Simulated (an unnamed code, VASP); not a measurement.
Mg2O in VASP and in the unnamed code

```
Mg O
1.0
     3.75135    0.00000    0.00000
    -1.87567    3.24876    0.00000
     0.00000    0.00000    6.42231
Mg O
2 1
Cartesian
  0.0000 0.0000 1.7970
  0.0000 0.0000 4.6253
  0.0000 0.0000 0.0000
```

Alike in both runs: functional PBE; k mesh 7 × 7 × 3; occupations gaussian, width 0.2 eV; no spin polarisation.

The unnamed code relaxed the structure, and its values are those at the end. VASP's run is a single point on that final structure, the one shown.

|  | VASP | unnamed code |
| --- | --- | --- |
| version | VASP 6.6.1 | unnamed code |
| potentials or method | VASP PAW PBE potentials, release 64 (Mg, O) | scalar-relativistic, plane waves, PAW |
| plane-wave cutoff (eV) | 600 | 420 |
| valence electrons in the cell | 10 | 26 |

```tsv
	VASP	unnamed code	unnamed code less VASP
gap on the k mesh at the Fermi level (eV)	0.31	0.29	-0.026
least direct gap on the mesh (eV)	0.49	0.48	-0.013
pressure (GPa)	0.3	0.3	-0.03
rms of the force components (eV/Å)	0.012	0.021	+0.0087
```

VASP's potentials hold 10 valence electrons a cell and the unnamed code's 26, so a difference there can come from the potentials and not from the codes.

Run times:

- unnamed code: 25 s of wall time on 1 thread of an Intel Xeon at 2.5 GHz (Skylake/Cascade Lake), started by `dft run input.yaml --threads 1 --pin off --max-ram 2560MiB --backend cpu --events-out ev --progress --plain --runs-dir out`.

Each time is that of a single run on a host shared with other jobs, which can slow it. The unnamed code's time covers its whole relaxation, of 9 steps. The unnamed code was a development build.
